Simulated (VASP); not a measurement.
# Al15ZnN15 (a cell with a defect) in VASP: single point with PBE

Aim: the single point of Al15ZnN15 (a cell with a defect) with PBE.

Program: VASP 6.6.1. These are calculated values, not measurements. Logs are shortened: lines on timing, memory, paths and dates and some standing lists are left out, and cuts for length are marked.

## 1. The cell of the first run

The cell holds a defect, 31 atoms: a = 6.260 Å, b = 6.260 Å, c = 10.035 Å, α = 90.00°, β = 90.00°, γ = 120.00°.

## 2. Single point, PBE

File INCAR:

```
SYSTEM = Al15ZnN15
  PREC = Accurate
  ENCUT = 520
  EDIFF = 1E-6
  ISMEAR = -1
  SIGMA = 0.01
  LREAL = Auto
  LASPH = .True.
  NELM = 120
  ALGO = Normal
  ISIF = 2
  LWAVE = .False.
  LCHARG = .False.
  GGA = PE
  NBANDS = 87
  NELECT = 130.0
  GGA_COMPAT = .False.
```

File KPOINTS:

```
regular mesh
0
Gamma
  1 1 1
  0 0 0
```

File POSCAR:

```
Al15ZnN15
1.0
    6.2595139128      0.0000000578      0.0000000000
   -3.1297570064      5.4208980350      0.0000000000
    0.0000000000      0.0000000000     10.0348065929
Al Zn N
15 1 15
Direct
    0.3335556300      0.1679695070      0.1907693437
    0.3362431170      0.1650046817      0.7580592538
    0.1625091543      0.3390155655      0.9958016810
    0.3378057150      0.6701498205      0.2477769292
    0.1480553801      0.7886061188      0.5108117832
    0.3410132963      0.6658409037      0.7535492340
    0.1614595474      0.8227280016      0.9976336975
    0.8313052123      0.1636523580      0.2477104557
    0.7133394004      0.3537866293      0.5108436127
    0.8355680907      0.1603246331      0.7535994578
    0.6789014112      0.3401462593      0.9977970559
    0.8327914391      0.6684402025      0.2480632498
    0.6669987224      0.8347730715      0.5040152157
    0.8326339167      0.6690938712      0.7531690354
    0.6675769296      0.8337657198      1.0012993780
    0.1514507039      0.3505221772      0.5095433751
    0.1656370924      0.3360535716      0.1895212708
    0.3341629964      0.1674567456      0.9521290558
    0.1731580227      0.3277834989      0.7013874907
    0.3460822084      0.6879560573      0.4356229548
    0.1647631958      0.8283912839      0.1902505606
    0.3349528099      0.6703361305      0.9404280071
    0.1718943760      0.8334492503      0.6916252368
    0.8134822060      0.1554562267      0.4355222147
    0.6729092959      0.3364078877      0.1902516292
    0.8310172012      0.1665059452      0.9405249142
    0.6679305207      0.3297484080      0.6916712847
    0.8334153202      0.6681911903      0.4406972728
    0.6693105595      0.8320277760      0.1894588172
    0.8324552975      0.6690313055      0.9394810361
    0.6699790989      0.8314208640      0.6908208113
```

Potentials or basis: VASP PAW PBE potentials, release 64 (Al, Zn, N).

The run is started by

```sh
$ cat potpaw_PBE.64/Al/POTCAR potpaw_PBE.64/Zn/POTCAR potpaw_PBE.64/N/POTCAR > POTCAR
$ mpirun -np 1 vasp_gam > vasp.out
```

OUTCAR:

```text
SYSTEM = Al15ZnN15
   PREC = Accurate
   ENCUT = 520
   EDIFF = 1E-6
   ISMEAR = -1
   LREAL = Auto
   LASPH = .True.
   NELM = 120
   ISIF = 2
   GGA = PE
   NELECT = 130.0

 ion  position               nearest neighbor table
   1  0.334  0.168  0.191-  17 1.82  25 1.84  21 1.84  18 2.39  11 2.69   7 2.69   3 2.70   8 3.18
                            12 3.18   4 3.18   4 3.18   8 3.18  12 3.18
   2  0.336  0.165  0.758-  19 1.86  23 1.92  27 1.92  18 1.95   7 3.04  11 3.04   3 3.04  10 3.12
                             6 3.12  14 3.13  14 3.13   6 3.14  10 3.14  16 3.20   5 3.21   9 3.21
   3  0.163  0.339  0.996-  22 1.88  26 1.88  18 1.91  17 1.94   1 2.70  10 3.01   6 3.01  11 3.03
                             7 3.03   2 3.04   8 3.10   4 3.10  15 3.13  15 3.13   7 3.23  11 3.23
   4  0.338  0.670  0.248-  21 1.89  20 1.89  29 1.89  17 1.90  15 3.05   7 3.08   8 3.09   3 3.10
                            12 3.10  13 3.13   5 3.13  16 3.15  12 3.16   8 3.17   1 3.18   1 3.18
   5  0.148  0.789  0.511-  20 1.81  23 1.83  28 1.86   9 2.72  16 2.75  14 2.98   6 2.99  13 3.11
                             4 3.13  12 3.15  13 3.17   2 3.21
   6  0.341  0.666  0.754-  22 1.88  31 1.89  19 1.91  23 1.93   5 2.99  16 2.99   3 3.01  15 3.05
                             7 3.05  13 3.07  14 3.07  10 3.10   2 3.12   2 3.14  10 3.16  14 3.19
   7  0.161  0.823  0.998-  22 1.86  30 1.88  18 1.92  21 1.93   1 2.69  11 3.02   3 3.03  14 3.03
                             2 3.04   6 3.05   4 3.08  12 3.08  15 3.13  15 3.13   3 3.23  11 3.24
   8  0.831  0.164  0.248-  25 1.89  24 1.89  29 1.89  17 1.90  15 3.05  11 3.08   4 3.09   3 3.10
                            12 3.10  13 3.13   9 3.13  16 3.15  12 3.16   4 3.17   1 3.18   1 3.18
   9  0.713  0.354  0.511-  24 1.81  27 1.83  28 1.86   5 2.72  16 2.75  14 2.98  10 2.99  13 3.11
                             8 3.13  12 3.15  13 3.17   2 3.21
  10  0.836  0.160  0.754-  26 1.88  31 1.89  19 1.90  27 1.93   9 2.99  16 3.00   3 3.01  15 3.05
                            11 3.06  13 3.06  14 3.07   6 3.10   2 3.12   2 3.14   6 3.16  14 3.19
  11  0.679  0.340  0.998-  26 1.86  30 1.88  18 1.92  25 1.93   1 2.69   7 3.02   3 3.03  14 3.03
                             2 3.04  10 3.06   8 3.08  12 3.08  15 3.13  15 3.14   3 3.23   7 3.24
  12  0.833  0.668  0.248-  29 1.87  21 1.89  25 1.89  28 1.93  15 3.06  11 3.08   7 3.08   4 3.10
                             8 3.10  13 3.14   9 3.15   5 3.15   8 3.16   4 3.16   1 3.18   1 3.18
  13  0.667  0.835  0.504-  24 1.87  20 1.87  31 1.87  28 1.91  10 3.06   6 3.07  14 3.08   9 3.11
                             5 3.11   8 3.13   4 3.13  16 3.13  16 3.14  12 3.14   5 3.17   9 3.17
  14  0.833  0.669  0.753-  31 1.87  30 1.87  23 1.94  27 1.94   9 2.98   5 2.98   7 3.03  11 3.03
                            15 3.07  10 3.07   6 3.07  13 3.08   2 3.13   2 3.13   6 3.19  10 3.19
  15  0.668  0.834  0.001-  29 1.89  30 1.89  22 1.90  26 1.90   8 3.05  10 3.05   4 3.05   6 3.05
                            12 3.06  14 3.07  11 3.13   7 3.13   3 3.13   3 3.13   7 3.13  11 3.14
  16  0.151  0.351  0.510-  19 1.94  20 1.98  24 1.98   9 2.75   5 2.75   6 2.99  10 3.00  13 3.13
                            13 3.14   4 3.15   8 3.15   2 3.20
  17  0.166  0.336  0.190-   1 1.82   4 1.90   8 1.90   3 1.94
  18  0.334  0.167  0.952-   3 1.91   7 1.92  11 1.92   2 1.95   1 2.39
  19  0.173  0.328  0.701-   2 1.86  10 1.90   6 1.91  16 1.94
  20  0.346  0.688  0.436-   5 1.81  13 1.87   4 1.89  16 1.98
  21  0.165  0.828  0.190-   1 1.84   4 1.89  12 1.89   7 1.93
  22  0.335  0.670  0.940-   7 1.86   6 1.88   3 1.88  15 1.90
  23  0.172  0.833  0.692-   5 1.83   2 1.92   6 1.93  14 1.94
  24  0.813  0.155  0.436-   9 1.81  13 1.87   8 1.89  16 1.98
  25  0.673  0.336  0.190-   1 1.84   8 1.89  12 1.89  11 1.93
  26  0.831  0.167  0.941-  11 1.86  10 1.88   3 1.88  15 1.90
  27  0.668  0.330  0.692-   9 1.83   2 1.92  10 1.93  14 1.94
  28  0.833  0.668  0.441-   9 1.86   5 1.86  13 1.91  12 1.93
  29  0.669  0.832  0.189-  12 1.87  15 1.89   4 1.89   8 1.89
  30  0.832  0.669  0.939-  14 1.87  11 1.88   7 1.88  15 1.89
  31  0.670  0.831  0.691-  14 1.87  13 1.87  10 1.89   6 1.89

  LATTYP: Found a hexagonal cell.
 ALAT       =     6.2595139128
 C/A-ratio  =     1.6031287306

  Lattice vectors:

 A1 = (   6.2595139128,   0.0000000578,   0.0000000000)
 A2 = (  -3.1297570064,   5.4208980350,   0.0000000000)
 A3 = (   0.0000000000,   0.0000000000,  10.0348065929)

Analysis of symmetry for initial positions (statically):
=====================================================================
 Subroutine PRICEL returns:
 Original cell was already a primitive cell.

 Routine SETGRP: Setting up the symmetry group for a
 hexagonal supercell.

 Subroutine GETGRP returns: Found  1 space group operations
 (whereof  1 operations were pure point group operations)
 out of a pool of 24 trial point group operations.

The static configuration has the point symmetry C_1 .

Analysis of symmetry for dynamics (positions and initial velocities):
=====================================================================
 Subroutine PRICEL returns:
 Original cell was already a primitive cell.

 Routine SETGRP: Setting up the symmetry group for a
 hexagonal supercell.

 Subroutine GETGRP returns: Found  1 space group operations
 (whereof  1 operations were pure point group operations)
[... 104 lines left out ...]
  Length of vectors
     0.184471279  0.184471279  0.099653141

  Shift w.r.t. Gamma in fractional coordinates (k-lattice)
     0.000000000  0.000000000  0.000000000

 Subroutine IBZKPT returns following result:
 ===========================================

 Found      1 irreducible k-points:

 Following reciprocal coordinates:
            Coordinates               Weight
  0.000000  0.000000  0.000000      1.000000
   k-points           NKPTS =      1   k-points in BZ     NKDIM =      1   number of bands    NBANDS=     87
   number of dos      NEDOS =    301   number of ions     NIONS =     31
   total plane-waves  NPLWV = 184320
   dimension x,y,z NGX =    48 NGY =   48 NGZ =   80
   dimension x,y,z NGXF=    96 NGYF=   96 NGZF=  160
   ions per type =              15   1  15
   NGX,Y,Z   is equivalent  to a cutoff of  12.75, 12.75, 13.25 a.u.
   NGXF,Y,Z  is equivalent  to a cutoff of  25.50, 25.50, 26.51 a.u.
 SYSTEM =  Al15ZnN15
   PREC   = accura    normal or accurate (medium, high low for compatibility)
   ISTART =      0    job   : 0-new  1-cont  2-samecut
   ICHARG =      2    charge: 1-file 2-atom 10-const
   ISPIN  =      1    spin polarized calculation?
   LNONCOLLINEAR =      F non collinear calculations
   LSORBIT =      F    spin-orbit coupling
   LASPH  =      T    aspherical Exc in radial PAW
   ENCUT  =  520.0 eV  38.22 Ry    6.18 a.u.  11.64 11.64 18.66*2*pi/ulx,y,z
   NELM   =    120;   NELMIN=  2; NELMDL= -5     # of ELM steps
   EDIFF  = 0.1E-05   stopping-criterion for ELM
   LREAL  =      T    real-space projection
   EDIFFG = 0.1E-04   stopping-criterion for IOM
   NSW    =      0    number of steps for IOM
   IBRION =     -1    ionic relax: 0-MD 1-quasi-New 2-CG
   NFREE  =      0    steps in history (QN), initial steepest desc. (CG)
   ISIF   =      2    stress and relaxation
   ISYM   =      2    0-nonsym 1-usesym 2-fastsym
   POTIM  = 0.5000    time-step for ionic-motion
   TEBEG  =    0.0;   TEEND  =   0.0 temperature during run
   PSTRESS=    0.0 pullay stress
   NELECT =     130.0000    total number of electrons
   NUPDOWN=      -1.0000    fix difference up-down
   EMIN   =  10.00;   EMAX   =-10.00  energy-range for DOS
   EFERMI =   0.00;   METHOD = LEGACY
   ISMEAR =    -1;   SIGMA  =   0.01  broadening in eV -4-tet -1-fermi 0-gaus
   EFERMI_NEDOS =   21; number of points for ismear=-14 and -15
   IALGO  =     38    algorithm
   IMIX   =      4    mixing-type and parameters
     AMIX     =   0.40;   BMIX     =  1.00
     AMIX_MAG =   1.60;   BMIX_MAG =  1.00
  volume/ion in A,a.u.               =      10.98        74.12
  Fermi-wavevector in a.u.,A,eV,Ry     =   1.187633  2.244301 19.190645  1.410473
  Thomas-Fermi vector in A             =   2.323780
   LORBIT       =      0    0 simple, 1 ext, 2 COOP (PROOUT), +10 PAW based schemes
   GGA     = PE    functional components
   LHFCALC =     F    Hartree Fock is set to
   AEXX    =    0.0000 exact exchange contribution
   IVDW    =     0    specifies the selected vdW correction
   LEPSILON=     F    determine dielectric tensor
   LRPA    =     F    only Hartree local field effects (RPA)
 non-spin polarized calculation
  energy-cutoff  :      520.00
  volume of cell :      340.50
 maximum number of plane-waves:      4582
 NGX is ok and might be reduce to    48

 number of electron     129.9999987 magnetization

 Free energy of the ion-electron system (eV)
  ---------------------------------------------------
  ext. energy  EPLUGINS =         0.00000000
  ---------------------------------------------------
  free energy    TOTEN  =      -225.68372990 eV

  energy without entropy =     -225.68372990  energy(sigma->0) =     -225.68372990

 E-fermi :   6.0630     XC(G=0): -10.5789

 val. band max:        5.7910803853   @ k =   0.0000   0.0000   0.0000
 cond. band min:       6.3737639567   @ k =   0.0000   0.0000   0.0000
 fundamental gap:      0.5826835714
 Fermi energy:         6.0629938874

 k-point     1 :       0.0000    0.0000    0.0000
  band No.  band energies     occupation
      1      -9.3282      2.00000
      2      -8.5508      2.00000
      3      -8.4321      2.00000
      4      -7.5610      2.00000
      5      -7.5203      2.00000
      6      -7.4010      2.00000
[... 69 lines left out ...]
     76      11.6819      0.00000
     77      11.7814      0.00000
 [bands above 77 left out]

------------------------ aborting loop because EDIFF is reached ----------------------------------------

  FORCE on cell =-STRESS in cart. coord.  units (eV):
  Direction    XX          YY          ZZ          XY          YZ          ZX
  --------------------------------------------------------------------------------------
  -------------------------------------------------------------------------------------
  Total       -0.5871494      0.0549227    -25.3096534      0.5518764     -0.8848060      1.4685835
  in kB       -2.7627294      0.2584291   -119.0901726      2.5967584     -4.1633008      6.9101644
  external PRESSURE =     -40.5314910 kB  Pullay stress =       0.0000000 kB

 VOLUME and BASIS-vectors are now :
 -----------------------------------------------------------------------------
  energy-cutoff  :      520.00
  volume of cell :      340.50
      direct lattice vectors                 reciprocal lattice vectors
     6.259513913  0.000000058  0.000000000     0.159756813  0.092235641  0.000000000
    -3.129757006  5.420898035  0.000000000    -0.000000002  0.184471279  0.000000000
     0.000000000  0.000000000 10.034806593     0.000000000  0.000000000  0.099653141

 POSITION                                       TOTAL-FORCE (eV/Angst)
 -----------------------------------------------------------------------------------
      1.56219      0.91055      1.91433         0.238400     -0.154373     -0.100465
      1.58829      0.89447      7.60698         0.197180     -0.092559     -0.668922
     -0.04381      1.83777      9.99268        -0.015508      0.002668     -0.308198
      0.01709      3.63281      2.48639        -0.025634     -0.045749     -0.165037
     -1.54139      4.27495      5.12590         0.039968      0.238547     -0.485943
      0.05066      3.60946      7.56172         0.158817      0.047805     -0.508985
[... 23 lines left out ...]
      3.11686      3.62675      9.42751         0.336444     -0.187037      0.310347
      1.59160      4.50705      6.93225        -0.172809      0.102645      0.528308
 -----------------------------------------------------------------------------------
    total drift:                                0.005062      0.003924     -0.002439

  FREE ENERGIE OF THE ION-ELECTRON SYSTEM (eV)
  ---------------------------------------------------
  free  energy   TOTEN  =      -225.6837299049 eV

  energy  without entropy=     -225.6837299049  energy(sigma->0) =     -225.68372990
```

It took 2.1 min on 1 thread of Intel Xeon 8481C, shared host; peak memory 0.42 GiB.

Results:

| Quantity | Value |
| --- | --- |
| Free energy | -225.6837 eV |
| Largest force | 1.173 eV/Å |

Forces in eV/Å, atoms in the order of the input:
```
Al   0.238 -0.154 -0.100
Al   0.197 -0.093 -0.669
Al  -0.016  0.003 -0.308
Al  -0.026 -0.046 -0.165
Al   0.040  0.239 -0.486
Al   0.159  0.048 -0.509
Al  -0.116  0.237 -0.251
Al   0.041  0.038 -0.162
Al  -0.194 -0.171 -0.472
Al   0.006 -0.157 -0.505
Al  -0.272 -0.026 -0.281
Al   0.266 -0.145 -0.316
Al  -0.217  0.115 -0.519
Al   0.064 -0.057 -0.492
Al  -0.126  0.081 -0.607
Zn   0.095 -0.074 -0.305
N    0.096 -0.067  0.065
N    0.143 -0.089  0.834
N   -0.019  0.030  1.172
N   -0.129  0.048  0.298
N   -0.190  0.449 -0.149
N    0.113 -0.238  0.360
N   -0.181  0.070  0.588
N   -0.099  0.107  0.308
N   -0.479 -0.036 -0.144
N    0.276  0.018  0.359
N   -0.137  0.114  0.579
N    0.478 -0.263  0.544
N   -0.176  0.105  0.495
N    0.336 -0.187  0.310
N   -0.173  0.103  0.528
```

Caveat: the k points lie up to 1.16 Å⁻¹ apart, too coarse for converged energies, forces and pressures; the cell carries a net charge on a neutralising background, which shifts energy and pressure; the cell is charged against a uniform background, so pressure and absolute levels hang on convention.
